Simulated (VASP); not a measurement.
AcTe: single point with PBEsol

Crystal: AcTe.

```
CELL_PARAMETERS angstrom
0.00000 3.29815 3.29815
3.29815 0.00000 3.29815
3.29815 3.29815 0.00000
ATOMIC_POSITIONS crystal
Ac 0.50000 0.50000 0.50000
Te 0.00000 0.00000 0.00000
```

```
Program                : VASP 6.6.1
Task                   : single point
Functional             : PBEsol
Potentials or basis    : VASP PAW PBE potentials, release 64 (Ac, Te)
Cutoff                 : 500 eV
k mesh                 : 6 × 6 × 6
Occupations            : gaussian, width 0.05 eV
Spin                   : no spin polarisation
Dipole correction      : no
Further INCAR settings : ALGO = Normal; EDIFF = 1e-06; NBANDS = 16
```

| Item | Value |
| --- | --- |
| Pressure | 0.1 GPa |
| Band gap on the k mesh | zero (an odd number of electrons rules out a gap without spin polarisation) |

Levels at points of the mesh, in eV from the Fermi level:
```tsv
k point	band 5	band 6	band 7	band 8	band 9	band 10	band 11	band 12	band 13	band 14
(0.00, 0.00, 0.00)	-12.55	-2.64	-2.64	-2.64	-0.04	-0.04	-0.04	0.43	0.82	0.82
(0.50, 0.00, 0.00)	-11.20	-5.60	-4.11	-4.11	1.27	2.40	2.53	2.53	2.96	2.96
(0.50, 0.50, 0.00)	-12.20	-3.54	-2.88	-2.88	-1.76	1.83	2.01	3.50	3.74	3.75
```

Wall time 12 s on 1 thread of Intel(R) Xeon(R) 6975P-C (Granite Rapids), with other jobs on the host, peak memory 0.21 GiB.

Caveat: the PAW data sets were made with another functional, which shifts forces and pressure a little; spin-orbit coupling is left out, which moves the levels of the heavy elements; an odd number of electrons without spin polarisation forces a metal; a magnetic or distorted state may lie lower.
